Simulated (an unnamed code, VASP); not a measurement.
**Two plane-wave programs on Bi2S3**

File INCAR:

```
SYSTEM = Bi2S3
PREC     = Accurate       ! precision mode
ENCUT    = 520            ! plane-wave cutoff, eV
EDIFF    = 1E-8           ! SCF threshold, eV
ISMEAR   = -1             ! smearing method
SIGMA    = 0.02           ! smearing width, eV
LREAL    = Auto         
LASPH    = .True.         ! aspherical terms in the spheres
NELM     = 80             ! most SCF steps
ALGO     = Normal         ! electronic algorithm
ISIF     = 2              ! what is computed and relaxed
LWAVE    = .False.        ! write WAVECAR
LCHARG   = .False.        ! write CHGCAR
GGA      = PE             ! functional
LEFG     = .True.       
NBANDS   = 112            ! bands
KPAR     = 4
```

Contents of KPOINTS:

```
Automatic mesh
0
Gamma
  3 7 3
  0 0 0
```

Contents of POSCAR:

```
Bi2S3
1.0
   10.7580000000      0.0000000000      0.0000000000
    0.0000000000      3.8833000000      0.0000000000
    0.0000000000      0.0000000000     10.6500000000
Bi S
8 12
Direct
    0.9996000000      0.2500000000      0.6744000000
    0.5004000000      0.7500000000      0.1744000000
    0.4996000000      0.2500000000      0.8256000000
    0.0004000000      0.7500000000      0.3256000000
    0.3292000000      0.2500000000      0.4668000000
    0.1708000000      0.7500000000      0.9668000000
    0.8292000000      0.2500000000      0.0332000000
    0.6708000000      0.7500000000      0.5332000000
    0.0523000000      0.2500000000      0.1297000000
    0.4477000000      0.7500000000      0.6297000000
    0.5523000000      0.2500000000      0.3703000000
    0.9477000000      0.7500000000      0.8703000000
    0.3754000000      0.2500000000      0.0599000000
    0.1246000000      0.7500000000      0.5599000000
    0.8754000000      0.2500000000      0.4401000000
    0.6246000000      0.7500000000      0.9401000000
    0.2207000000      0.2500000000      0.7983000000
    0.2793000000      0.7500000000      0.2983000000
    0.7207000000      0.2500000000      0.7017000000
    0.7793000000      0.7500000000      0.2017000000
```

Input for the unnamed code:

```yaml
crystal:
  lattice:
    - [10.758, 0.0, 0.0]
    - [0.0, 3.8833, 0.0]
    - [0.0, 0.0, 10.65]
  atoms:
    - { symbol: Bi, position: [0.9996, 0.25, 0.6744] }
    - { symbol: Bi, position: [0.5004, 0.75, 0.1744] }
    - { symbol: Bi, position: [0.4996, 0.25, 0.8256] }
    - { symbol: Bi, position: [0.0004, 0.75, 0.3256] }
    - { symbol: Bi, position: [0.3292, 0.25, 0.4668] }
    - { symbol: Bi, position: [0.1708, 0.75, 0.9668] }
    - { symbol: Bi, position: [0.8292, 0.25, 0.0332] }
    - { symbol: Bi, position: [0.6708, 0.75, 0.5332] }
    - { symbol: S, position: [0.0523, 0.25, 0.1297] }
    - { symbol: S, position: [0.4477, 0.75, 0.6297] }
    - { symbol: S, position: [0.5523, 0.25, 0.3703] }
    - { symbol: S, position: [0.9477, 0.75, 0.8703] }
    - { symbol: S, position: [0.3754, 0.25, 0.0599] }
    - { symbol: S, position: [0.1246, 0.75, 0.5599] }
    - { symbol: S, position: [0.8754, 0.25, 0.4401] }
    - { symbol: S, position: [0.6246, 0.75, 0.9401] }
    - { symbol: S, position: [0.2207, 0.25, 0.7983] }
    - { symbol: S, position: [0.2793, 0.75, 0.2983] }
    - { symbol: S, position: [0.7207, 0.25, 0.7017] }
    - { symbol: S, position: [0.7793, 0.75, 0.2017] }
kpoints:
  mp_grid: { grid: [3, 7, 3] }
scf:
  occupations: { method: fermi_dirac, width: 0.02 }
hamiltonian:
  xc: pbe
  pseudopotentials: { kind: paw }
output:
  forces: true
  stress: true
  populations: true
  efg:
    quadrupole_moments_barn: { Bi: -0.516, S: -0.0694 }
    contact_densities: true
  write_density: true
  write_potential: true
  elf: true
  volumetric_format: npy
```

Alike in both runs: task electric field gradients; functional PBE; k mesh 3 × 7 × 3; occupations fermi-dirac, width 0.02 eV; no spin polarisation.

|  | VASP | unnamed code |
| --- | --- | --- |
| version | VASP 6.6.1 | unnamed code |
| potentials or method | VASP PAW PBE potentials, release 64 (Bi_d, S) | plane-wave PAW, scalar-relativistic |
| plane-wave cutoff (eV) | 520 | 420 |
| valence electrons in the cell | 192 | 192 |

```tsv
	VASP	unnamed code	unnamed code less VASP
gap on the k mesh at the Fermi level (eV)	1.09	1.08	-0.004
pressure (GPa)	9.3	9.4	+0.09
traceless stress, the component that is largest in VASP (GPa)	-0.19	-0.18	+0.015
rms of the force components (eV/Å)	0.152	0.154	+0.0024
size of Vzz on the site where it differs most (V/Å²)	147.3	151.9	+4.56
```

Atom by atom the forces differ by 0.007 eV/Å (rms over components). With one functional, cell and mesh, what is left measures potentials, basis and numerics.

Neither program's run includes spin-orbit coupling.

Cost of the runs:

- unnamed code: 67 s of wall time on 2 threads of an Intel Xeon at 2.5 GHz (Skylake/Cascade Lake), started by `dft run input.yaml --threads 2 --pin off --max-ram 5120MiB --backend cpu --events-out ev --progress --plain --runs-dir out`.

Each time is that of a single run on a shared host, so it is rough. A run may also have computed things that aren't shown. The unnamed code was a development build.
